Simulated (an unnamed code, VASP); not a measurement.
# One calculation of GaP, two programs

File INCAR:

```
PREC = Accurate
ENCUT = 500
EDIFF = 1E-6
ISMEAR = 0
SIGMA = 0.02
LREAL = False
LASPH = True
NELM = 120
ALGO = Normal
ISIF = 2
LWAVE = False
LCHARG = False
GGA = CA
NBANDS = 16
GGA_COMPAT = False
```

The input KPOINTS:

```
Automatic mesh
0
Gamma
  10 10 10
```

Contents of POSCAR:

```
GaP
1.0
    0.0000000000      2.6957342448      2.6957342448
    2.6957342448      0.0000000000      2.6957342448
    2.6957342448      2.6957342448      0.0000000000
Ga P
1 1
Direct
    0.0000000000      0.0000000000      0.0000000000
    0.2500000000      0.2500000000      0.2500000000
```

Input for the unnamed code:

```yaml
crystal:
  lattice:
    - [0.0, 2.6957342446, 2.6957342446]
    - [2.6957342446, 0.0, 2.6957342446]
    - [2.6957342446, 2.6957342446, 0.0]
  atoms:
    - { symbol: Ga, position: [0.0, 0.0, 0.0] }
    - { symbol: P, position: [0.25, 0.25, 0.25] }
basis:
  ecutwfc: 420
kpoints:
  mp_grid: { grid: [10, 10, 10] }
  band_path:
    path:
      - [[0.0, 0.0, 0.0], [-0.5, -0.5, 0.0], [-0.375, -0.375, 0.25]]
      - [[-0.375, 0.0, 0.375], [0.0, 0.0, 0.0], [0.0, 0.0, 0.5], [-0.5, -0.25, 0.25], [-0.5, -0.5, 0.0]]
    npoints: 10
hamiltonian:
  xc: lda
  pseudopotentials: { kind: paw, paw: { folder: soft_1 } }
scf:
  occupations: { method: gaussian, width: 0.02 }
  n_extra_bands: 7
output:
  forces: true
  stress: true
  eigenvalues: true
```

Alike in both runs: task single point; functional LDA; k mesh 10 × 10 × 10; occupations gaussian, width 0.02 eV; no spin polarisation.

```csv
,VASP,unnamed code
version,VASP 6.6.1,unnamed code
potentials or method,"VASP PAW LDA potentials, release 64 (Ga_d, P), cutoff 500 eV","scalar-relativistic, plane waves, PAW"
valence electrons in the cell,18,18
```

|  | VASP | unnamed code | unnamed code less VASP |
| --- | --- | --- | --- |
| gap on the k mesh at the Fermi level (eV) | 1.40 | 1.40 | -0.001 |
| least direct gap on the mesh (eV) | 1.91 | 1.88 | -0.029 |
| pressure (GPa) | 0.1 | 0.0 | -0.07 |

LDA's correlation is that of Perdew and Zunger in VASP and of Perdew and Wang (1992) in the unnamed code.

Run times:

|  | unnamed code | VASP |
| --- | --- | --- |
| wall time | 0.76 s | not given |
| run on | 8 threads | 1 core |
| processor | AMD EPYC 7R43 (Zen 3) | Intel Xeon 8259CL |
| launch command | `dft run input.yaml --threads 8 --pin off --max-ram 24576MiB --backend cpu --events-out ev --progress --plain --runs-dir out` | `mpirun -np 1 vasp_std > vasp.out` |

Each time is that of a single run on a host shared with other jobs, which can slow it. A run may also have computed things that aren't shown. The unnamed code was a development build. These times show the scale of the cost.
